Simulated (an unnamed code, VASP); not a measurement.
## RbCl: VASP beside the unnamed code

```
Rb Cl
1.0
     0.00000    3.32234    3.30365
     3.32234    0.00000    3.30365
     3.32234    3.32234    0.00000
Rb Cl
1 1
Direct
  0.00000 0.00000 0.00000
  0.50000 0.50000 0.50000
```

Change from the starting cell: epitaxial_xy strain +0.5%.

Alike in both runs: task single point; functional PBE; k mesh 6 × 6 × 6; occupations fermi-dirac, width 0.02 eV; no spin polarisation.

|  | VASP | unnamed code |
| --- | --- | --- |
| version | VASP 6.6.1 | unnamed code |
| potentials or method | VASP PAW PBE potentials, release 64 (Rb_sv, Cl) | plane waves, PAW |
| plane-wave cutoff (eV) | 500 | 420 |
| valence electrons in the cell | 16 | 16 |

```tsv
	VASP	unnamed code	unnamed code less VASP
gap on the k mesh at the Fermi level (eV)	4.92	4.92	+0.003
pressure (GPa)	0.5	0.5	+0.01
traceless stress, the component that is largest in VASP (GPa)	0.12	0.12	-0.002
```

With one functional, cell and mesh, what is left measures potentials, basis and numerics.

Cost of the runs:

|  | VASP | unnamed code |
| --- | --- | --- |
| wall time | not given | 1.5 s |
| run on | 1 core | 2 threads |
| processor | Intel Xeon Platinum 8259CL (Skylake/Cascade Lake) | AMD EPYC 7R13 (Zen 3) |
| launch command | `mpirun -np 1 vasp_std > vasp.out` | `dft run input.yaml --threads 2 --pin off --max-ram 2211MiB --backend cpu --events-out ev --progress --plain --runs-dir out` |

Each run was timed once on a shared host, so it is rough. A run may also have computed things that aren't shown. The unnamed code was a development build.
